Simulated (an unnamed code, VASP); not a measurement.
One calculation of MgScC2N2, two programs

Contents of INCAR:

```
SYSTEM = MgScC2N2
ALGO = Normal
EDIFF = 1E-6
ENCUT = 520
GGA = PE
ISIF = 2
ISMEAR = 0
LASPH = .TRUE.
LCHARG = .TRUE.
LELF = .TRUE.
LREAL = .FALSE.
LVHAR = .TRUE.
LWAVE = .FALSE.
NBANDS = 24
NELM = 60
PREC = Accurate
SIGMA = 0.1
```

File KPOINTS:

```
k-points
0
G
  4 4 4
  0 0 0
```

The input POSCAR:

```
MgScC2N2
1.0
    4.0589771300      0.0000000000      0.0000000000
   -0.3744482200      4.1938465100      0.0000000000
   -1.5663438400     -2.0835294700      6.6418736900
Mg Sc C N
1 1 2 2
Direct
    0.0000000000      0.0000000000      0.0000000000
    0.5000000000      0.5000000000      0.5000000000
    0.1878557900      0.1878557900      0.8121442100
    0.8121442100      0.8121442100      0.1878557900
    0.2988614800      0.2988614800      0.7011385200
    0.7011385200      0.7011385200      0.2988614800
```

Input for the unnamed code:

```yaml
crystal:
  lattice:
    - [4.05897713, 0.0, 0.0]
    - [-0.37444822, 4.19384651, 0.0]
    - [-1.56634384, -2.08352947, 6.64187369]
  atoms:
    - { symbol: Mg, position: [0.0, 0.0, 0.0] }
    - { symbol: Sc, position: [0.5, 0.5, 0.5] }
    - { symbol: C, position: [0.18785579, 0.18785579, 0.81214421] }
    - { symbol: C, position: [0.81214421, 0.81214421, 0.18785579] }
    - { symbol: "N", position: [0.29886148, 0.29886148, 0.70113852] }
    - { symbol: "N", position: [0.70113852, 0.70113852, 0.29886148] }
basis:
  ecutwfc: 420
kpoints:
  mp_grid: { grid: [4, 4, 4] }
hamiltonian:
  xc: pbe
scf:
  occupations: { method: gaussian, width: 0.1 }
  lower_state_search: "off"
output:
  forces: true
  stress: true
  eigenvalues: true
```

Alike in both runs: task single point; functional PBE; k mesh 4 × 4 × 4; occupations gaussian, width 0.1 eV; no spin polarisation.

```csv
,VASP,unnamed code
version,VASP 6.6.1,unnamed code
potentials or method,"VASP PAW PBE potentials, release 64 (Mg, Sc_sv, C, N)","scalar-relativistic, plane waves, PAW"
plane-wave cutoff (eV),520,420
valence electrons in the cell,31,39
```

|  | VASP | unnamed code | unnamed code less VASP |
| --- | --- | --- | --- |
| gap on the k mesh at the Fermi level (eV) | none | none | - |
| pressure (GPa) | 3.4 | 3.0 | -0.45 |
| traceless stress, the component that is largest in VASP (GPa) | -8.12 | -7.53 | +0.589 |
| rms of the force components (eV/Å) | 1.509 | 1.341 | -0.1676 |

Atom by atom the forces differ by 0.173 eV/Å (rms over components). A gap of «none» marks a metal or a gap that the smearing closes. The functional is the same, so the differences come from potentials, cutoffs and numerics. VASP's potentials hold 31 valence electrons a cell and the unnamed code's 39, so a difference there can come from the potentials and not from the codes.

The k mesh is coarse, so the values compare programs but aren't converged. Noted on VASP's run: the standard files for N, O and F lose accuracy on very short bonds.

How long it took:

- unnamed code: 4.9 s of wall time on 1 thread of an Intel Xeon Platinum 8488C (Sapphire Rapids), started by `dft run input.yaml --threads 1 --pin off --max-ram 2560MiB --backend cpu --events-out ev --progress --plain --runs-dir out`.

Each run was timed once on a shared host, so it is rough. A run may also have computed things that aren't shown. The unnamed code was a development build.
